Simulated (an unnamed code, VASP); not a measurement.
**Two plane-wave programs on BAs**

File POSCAR:

```
BAs
1.0
   -0.0380339445      2.4016710116      2.4016710116
    2.4016710116     -0.0380339445      2.4016710116
    2.4016710116      2.4016710116     -0.0380339445
B As
1 1
Direct
   -0.0005846621     -0.0005846621     -0.0005846621
    0.2505846621      0.2505846621      0.2505846621
```

INCAR.step1

```
SYSTEM = BAs
PREC = Accurate ; ENCUT = 520
ISMEAR = -1 ; SIGMA = 0.02
LREAL = .FALSE. ; LASPH = .TRUE.
NELM = 150 ; MAGMOM = 0 0 0 0 0 0
LSORBIT = .TRUE. ; GGA_COMPAT = .FALSE.
NBANDS = 20 ; GGA = PE
ALGO = Normal ; EDIFF = 1E-4
LWAVE = .TRUE. ; LCHARG = .FALSE.
```

The input INCAR.step2:

```
SYSTEM = BAs
PREC = Accurate ; ENCUT = 520
EDIFF = 1E-6 ; ISMEAR = -1
SIGMA = 0.02 ; LREAL = .FALSE.
LASPH = .TRUE. ; NELM = 150
ALGO = Normal ; ISIF = 2
LWAVE = .FALSE. ; LCHARG = .FALSE.
MAGMOM = 0 0 0 0 0 0 ; LORBIT = 11
LSORBIT = .TRUE. ; GGA_COMPAT = .FALSE.
LORBMOM = .TRUE. ; METAGGA = R2SCAN
LMIXTAU = .TRUE. ; NBANDS = 20
ISTART = 1
```

KPOINTS

```
Automatic mesh
0
G
  10 10 10
  0 0 0
```

Input for the unnamed code:

```yaml
crystal:
  lattice:
    - [-0.0380339445, 2.4016710116, 2.4016710116]
    - [2.4016710116, -0.0380339445, 2.4016710116]
    - [2.4016710116, 2.4016710116, -0.0380339445]
  atoms:
    - { symbol: B, position: [-0.0005846621, -0.0005846621, -0.0005846621] }
    - { symbol: As, position: [0.2505846621, 0.2505846621, 0.2505846621] }
kpoints:
  mp_grid: { grid: [10, 10, 10] }
  band_path:
    path:
      - [0.0, 0.0, 0.0]
      - [-0.5, -0.5, 0.0]
      - [-0.375, -0.375, 0.25]
      - [-0.375, 0.0, 0.375]
      - [0.0, 0.0, 0.5]
      - [-0.5, -0.25, 0.25]
      - [0.001302, 0.403646, 0.403646]
    npoints: 1
hamiltonian:
  xc: r2scan
scf:
  occupations: { method: fermi_dirac, width: 0.02 }
  n_extra_bands: 8
magnetization:
  noncollinear: true
  spin_orbit: true
output:
  forces: true
  stress: true
  eigenvalues: true
  write_density: true
  write_potential: true
  elf: true
  volumetric_format: npy
```

Change from the starting cell: epitaxial_111 strain +2.0%.

Alike in both runs: task single point; functional r2SCAN; k mesh 10 × 10 × 10; occupations fermi-dirac, width 0.02 eV; non-collinear spin, spin-orbit coupling.

```csv
,VASP,unnamed code
version,VASP 6.6.1,unnamed code
potentials or method,"VASP PAW PBE potentials, release 64 (B, As)","plane waves, PAW"
plane-wave cutoff (eV),520,500
valence electrons in the cell,8,18
```

VASP gave:

```
pressure (GPa)                                                : -4.4
traceless stress, the component that is largest in VASP (GPa) : 2.31
```

Q: What did the unnamed code give for the same quantities?

A: Pressure (GPa): -4.6; traceless stress, the component that is largest in VASP (GPa): 2.30.

VASP's potentials were made for PBE, not for r2SCAN. VASP's potentials hold 8 valence electrons a cell and the unnamed code's 18, so a difference there can come from the potentials and not from the codes.

Cost of the runs:

- unnamed code: 7 s of wall time on 1 NVIDIA H100 GPU, with 2 threads of an AMD EPYC 7R13 (Zen 3).

Each run was timed once on a host shared with other jobs, which can slow it. A time includes anything else that the run computed. The unnamed code was a development build.
